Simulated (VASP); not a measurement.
Runs of VASP 6.6.1 on Cd. The structure is that of space group P6_3/mmc (No. 194), or close to it. The cells are those of the table. 

```tsv
cell	gap on the mesh (eV)	pressure (GPa)
a = 2.946, b = 2.946, c = 5.742 Å, angles 90.0, 90.0, 120.0°, 2 atoms	none	(a)
a = 3.085, b = 3.085, c = 5.237 Å, angles 90.0, 90.0, 120.0°, 2 atoms	none	2.7
a = 2.979, b = 2.979, c = 5.618 Å, angles 90.0, 90.0, 120.0°, 2 atoms	none	3.3
a = 3.013, b = 3.013, c = 5.492 Å, angles 90.0, 90.0, 120.0°, 2 atoms	none	3.0
a = 2.915, b = 2.915, c = 5.865 Å, angles 90.0, 90.0, 120.0°, 2 atoms	none	(b)
```

Alike in all rows: task single point; level PBE; potentials or basis VASP PAW PBE potentials, release 64 (Cd); no spin polarisation; k mesh 12 × 12 × 6; cutoff (eV) 500; smearing gaussian 0.1 eV.

Problem. Estimate the missing entries.

Solution. (a) 3.8; (b) 4.6.

Caveats: the cell stands under pressure (at least some runs).

A k mesh can miss the band edges, and the runs leave out spin-orbit coupling on Cd.

A gap of «none» marks levels without a gap at the run's occupations.

Run times: 5 timed runs behind this (PBE single point; inputs of 2 atoms) needed 14 to 36 s of wall time each (median 31 s), on one MPI rank of various Intel Xeon processors. Launch command: `mpirun -np 1 vasp_std > vasp.out`. The hosts were shared, so the times are rough.
